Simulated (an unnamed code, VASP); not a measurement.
LuMnCdF: VASP beside the unnamed code

```xyz
8
Lattice="4.1072 0.0000 0.0000 0.0000 4.1072 0.0000 0.0000 0.0000 9.3401" Properties=species:S:1:pos:R:3 pbc="T T T"
Lu    1.0268    1.0268    3.1143
Lu    3.0804    3.0804    6.2258
Mn    1.0268    3.0804    0.0000
Mn    3.0804    1.0268    0.0000
Cd    3.0804    3.0804    1.3487
Cd    1.0268    1.0268    7.9914
F     1.0268    3.0804    4.6700
F     3.0804    1.0268    4.6700
```

Alike in both runs: task single point; functional PBE; k mesh 5 × 5 × 2; no spin polarisation.

|  | VASP | unnamed code |
| --- | --- | --- |
| version | VASP 6.6.1 | unnamed code |
| potentials or method | VASP PAW PBE potentials, release 64 (Lu, Mn_pv, Cd, F), cutoff 600 eV | PAW plane waves |
| occupations | fermi-dirac, width 0.1 eV | fermi-dirac |
| valence electrons in the cell | 114 | 134 |

VASP gave:

```
gap on the k mesh at the Fermi level (eV)                     : none
pressure (GPa)                                                : -4.1
traceless stress, the component that is largest in VASP (GPa) : -1.51
rms of the force components (eV/Å)                            : 1.013
```

**Question.** Which values does the unnamed code return?

**Answer.** gap on the k mesh at the Fermi level (eV): none; pressure (GPa): -4.5; traceless stress, the component that is largest in VASP (GPa): -1.48; rms of the force components (eV/Å): 0.984.

Atom by atom the forces differ by 0.029 eV/Å (rms over components). A gap of «none» marks a metal or a gap that the smearing closes. VASP's potentials hold 114 valence electrons a cell and the unnamed code's 134, so a difference there can come from the potentials and not from the codes.

Spin-orbit coupling is off throughout.

Run times:

|  | VASP | unnamed code |
| --- | --- | --- |
| wall time | not given | 22 s |
| run on | 1 core | 1 thread |
| processor | AMD EPYC 7R13 (Zen 3) | Arm Neoverse V2 |
| launch command | `mpirun -np 1 vasp_std > vasp.out` | `dft run input.yaml --threads 1 --pin off --max-ram 2560MiB --backend cpu --events-out ev --progress --plain --runs-dir out` |

Each time is that of a single run on a shared host, so it is rough. A run may also have computed things that aren't shown. The unnamed code was a development build. These times show the scale of the cost.
